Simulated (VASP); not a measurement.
# InP (F-43m) in VASP: a series of runs, part 2 of 2

VASP 6.6.1. The steps go on from the part before.

### 5 Relaxation of cell and atoms, LDA

This run uses another cell than the first one, of 25.72 Å³/atom, 1.040 times its volume.

INCAR

```
PREC     = Accurate       # precision mode
ENCUT    = 500            # plane-wave cutoff, eV
EDIFF    = 1E-7           # SCF threshold, eV
ISMEAR   = 0              # smearing method
SIGMA    = 0.02           # smearing width, eV
LREAL    = F              # projectors in reciprocal space
LASPH    = T              # aspherical terms in the spheres
NELM     = 120            # most SCF steps
ALGO     = Normal         # electronic algorithm
ISIF     = 3              # what is computed and relaxed
LWAVE    = F              # write WAVECAR
LCHARG   = F              # write CHGCAR
GGA      = CA             # functional
IBRION   = 2              # ionic algorithm
NSW      = 100            # ionic steps
EDIFFG   = -0.005         # ionic threshold
GGA_COMPAT= F            
NELMIN   = 4
```

KPOINTS

```
Automatic mesh
0
Gamma
  10 10 10
```

POSCAR

```
InP
1.0
    0.0000000000      2.9519763900      2.9519763900
    2.9519763900      0.0000000000      2.9519763900
    2.9519763900      2.9519763900      0.0000000000
In P
1 1
Direct
    0.0000000000      0.0000000000      0.0000000000
    0.7500000000      0.7500000000      0.7500000000
```

Potentials or basis: VASP PAW LDA potentials, release 64 (In_d, P).

Run with:

```bash
$ cat potpaw_LDA.64/In_d/POTCAR potpaw_LDA.64/P/POTCAR > POTCAR
$ mpirun -np 1 vasp_std > vasp.out
```

OUTCAR:

```text
PREC = Accurate
   ENCUT = 500
   EDIFF = 1E-7
   ISMEAR = 0
   LREAL = F
   LASPH = T
   NELM = 120
   ISIF = 3
   GGA = CA
   IBRION = 2
   NSW = 100
   EDIFFG = -0.005
   NELMIN = 4

 ion  position               nearest neighbor table
   1  0.000  0.000  0.000-   2 2.56   2 2.56   2 2.56   2 2.56
   2  0.750  0.750  0.750-   1 2.56   1 2.56   1 2.56   1 2.56

  LATTYP: Found a face centered cubic cell.
 ALAT       =     5.9039527800

  Lattice vectors:

 A1 = (   0.0000000000,   2.9519763900,   2.9519763900)
 A2 = (   2.9519763900,   0.0000000000,   2.9519763900)
 A3 = (   2.9519763900,   2.9519763900,   0.0000000000)

Analysis of symmetry for initial positions (statically):
=====================================================================
 Subroutine PRICEL returns:
 Original cell was already a primitive cell.

 Routine SETGRP: Setting up the symmetry group for a
 face centered cubic supercell.

 Subroutine GETGRP returns: Found 24 space group operations
 (whereof 24 operations were pure point group operations)
 out of a pool of 48 trial point group operations.

The static configuration has the point symmetry T_d .

Analysis of symmetry for dynamics (positions and initial velocities):
[... 169 lines left out ...]
  in kB      -25.5445388    -25.5445388    -25.5445388     -0.0000000      0.0000000      0.0000000
  external PRESSURE =     -25.5445388 kB  Pullay stress =       0.0000000 kB
[... 59 lines left out ...]
--------------------------------------- Ionic step        3  -------------------------------------------

 number of electron      18.0000011 magnetization

 Free energy of the ion-electron system (eV)
  ---------------------------------------------------
  ext. energy  EPLUGINS =         0.00000000
  ---------------------------------------------------
  free energy    TOTEN  =        -9.67474536 eV

  energy without entropy =       -9.67474536  energy(sigma->0) =       -9.67474536

 E-fermi :   5.3146     XC(G=0):  -9.6844

 val. band max:        5.1978789836   @ k =   0.0000   0.0000   0.0000
 cond. band min:       5.8010468361   @ k =   0.0000   0.0000   0.0000
 fundamental gap:      0.6031678525
 Fermi energy:         5.3146317220

 k-point     1 :       0.0000    0.0000    0.0000
  band No.  band energies     occupation
      1      -9.0249      2.00000
      2      -9.0249      2.00000
      3      -9.0249      2.00000
      4      -8.8611      2.00000
      5      -8.8611      2.00000
      6      -6.4658      2.00000
      7       5.1979      2.00000
      8       5.1979      2.00000
      9       5.1979      2.00000
     10       5.8010      0.00000
     11       9.1609      0.00000
     12       9.1609      0.00000
     13       9.1609      0.00000
[... 354 lines left out ...]
  band No.  band energies     occupation
      1      -9.1830      2.00000
      2      -8.9428      2.00000
      3      -8.9391      2.00000
      4      -8.9002      2.00000
      5      -8.8324      2.00000
      6      -4.7251      2.00000
      7       0.3354      2.00000
      8       2.9099      2.00000
      9       3.1925      2.00000
     10       7.2804      0.00000
     11       8.1229      0.00000
     12      11.9667      0.00000
     13      12.6457      0.00000

 [... further k-points ...]
[... 5 lines left out ...]
  --------------------------------------------------------------------------------------
  -------------------------------------------------------------------------------------
  Total       -0.0069263     -0.0069263     -0.0069263      0.0000000     -0.0000000      0.0000000
  in kB       -0.2242561     -0.2242561     -0.2242561      0.0000000     -0.0000000      0.0000000
  external PRESSURE =      -0.2242561 kB  Pullay stress =       0.0000000 kB
[... 17 lines left out ...]
  FREE ENERGIE OF THE ION-ELECTRON SYSTEM (eV)
  ---------------------------------------------------
  free  energy   TOTEN  =        -9.6747453580 eV

  energy  without entropy=       -9.6747453580  energy(sigma->0) =       -9.67474536

 reached required accuracy - stopping structural energy minimisation
```

It took 27 s on 1 thread of Intel Xeon 6975P-C (Granite Rapids), shared host; peak memory 0.17 GiB.

What came out:

| Quantity | Value |
| --- | --- |
| Free energy | -9.6747 eV |
| Relaxed volume | 24.74 Å³/atom |
| Relaxed cell | a = 4.121 Å, b = 4.121 Å, c = 4.121 Å, α = 60.00°, β = 60.00°, γ = 60.00° |
| Space group after relaxing (to 0.05 Å) | F-43m (No. 216) |
| Energy gained by relaxing | 8.1 meV/atom |
| Ionic steps | 3 |
| Pressure after relaxing | 0.0 GPa |
| Band gap on the k mesh | 0.60 eV, direct |

The path:
```
step  energy change (eV)  largest force (eV/Å)  pressure (GPa)  volume (Å³)
   1              0.0000                0.0000           -2.55        51.45
   2             -0.0113                0.0000            1.57        48.45
   3             -0.0162                0.0000           -0.02        49.48
```

Final structure:
```cif
data_structure
_symmetry_space_group_name_H-M 'P 1'
_symmetry_Int_Tables_number 1
_cell_length_a 4.1209
_cell_length_b 4.1209
_cell_length_c 4.1209
_cell_angle_alpha 60.000
_cell_angle_beta 60.000
_cell_angle_gamma 60.000
_cell_volume 49.48
loop_
_atom_site_label
_atom_site_type_symbol
_atom_site_fract_x
_atom_site_fract_y
_atom_site_fract_z
_atom_site_occupancy
In1 In 0.00000 0.00000 0.00000 1
P1 P 0.75000 0.75000 0.75000 1
```

Caveat: spin-orbit coupling is left out, which moves the levels of the heavy elements.

### 6 The runs side by side

| task | cell | smearing | gap on the mesh (eV) | pressure (GPa) |
| --- | --- | --- | --- | --- |
| single point | a = 4.121 Å, angles 60.0°, 2 atoms | gaussian 0.02 eV | 0.60 | 0.0 |
| single point | a = 4.121 Å, angles 60.0°, 2 atoms | gaussian 0.01 eV | 0.60 | 0.0 |
| relaxation of cell and atoms | relaxed from a = 4.175 Å, angles 60.0°, 2 atoms | gaussian 0.02 eV | 0.60 | 0.0 |

Alike in all rows: level LDA; potentials or basis VASP PAW LDA potentials, release 64 (In_d, P); no spin polarisation; k mesh 10 × 10 × 10; cutoff (eV) 500.

Caveats: spin-orbit coupling is left out, which moves the levels of the heavy elements.

Absolute energies hang on the potentials; compare differences alone.
